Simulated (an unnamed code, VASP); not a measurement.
## SiO2 in VASP and in the unnamed code

```xyz
6
Lattice="4.1936 0.0000 0.0000 0.0000 4.1936 0.0000 0.0000 0.0000 2.7443" Properties=species:S:1:pos:R:3 pbc="T T T"
Si    2.0968    2.0968    1.3721
Si    0.0000    0.0000    0.0000
O     2.9062    2.9062    0.0000
O     0.8094    3.3842    1.3721
O     1.2874    1.2874    0.0000
O     3.3842    0.8094    1.3721
```

Alike in both runs: task single point; functional PBE; k mesh 6 × 6 × 10; occupations gaussian, width 0.05 eV; no spin polarisation.

```csv
,VASP,unnamed code
version,VASP 6.6.1,unnamed code
potentials or method,"VASP PAW PBE potentials, release 64 (Si, O)","scalar-relativistic, plane waves, PAW"
plane-wave cutoff (eV),520,520
valence electrons in the cell,32,32
```

VASP gave:

```
gap on the k mesh at the Fermi level (eV)                     : 4.91
least direct gap on the mesh (eV)                             : 4.91
pressure (GPa)                                                : -1.0
traceless stress, the component that is largest in VASP (GPa) : -8.08
rms of the force components (eV/Å)                            : 0.106
```

Q: What did the unnamed code give for the same quantities?

A: gap on the k mesh at the Fermi level (eV): 4.93; least direct gap on the mesh (eV): 4.93; pressure (GPa): -1.3; traceless stress, the component that is largest in VASP (GPa): -8.48; rms of the force components (eV/Å): 0.100.

Atom by atom the forces differ by 0.006 eV/Å (rms over components). The functional is the same, so the differences come from potentials, cutoffs and numerics.

Time and hardware:

- unnamed code: 4.7 s of wall time on 2 threads of an Arm Neoverse N1, started by `dft run input.yaml --threads 2 --pin off --max-ram 4096MiB --backend cpu --events-out ev --progress --plain --runs-dir out`.

Each run was timed once on a shared host, so it is rough. A run may also have computed things that aren't shown. The unnamed code was a development build. These times show the scale of the cost.
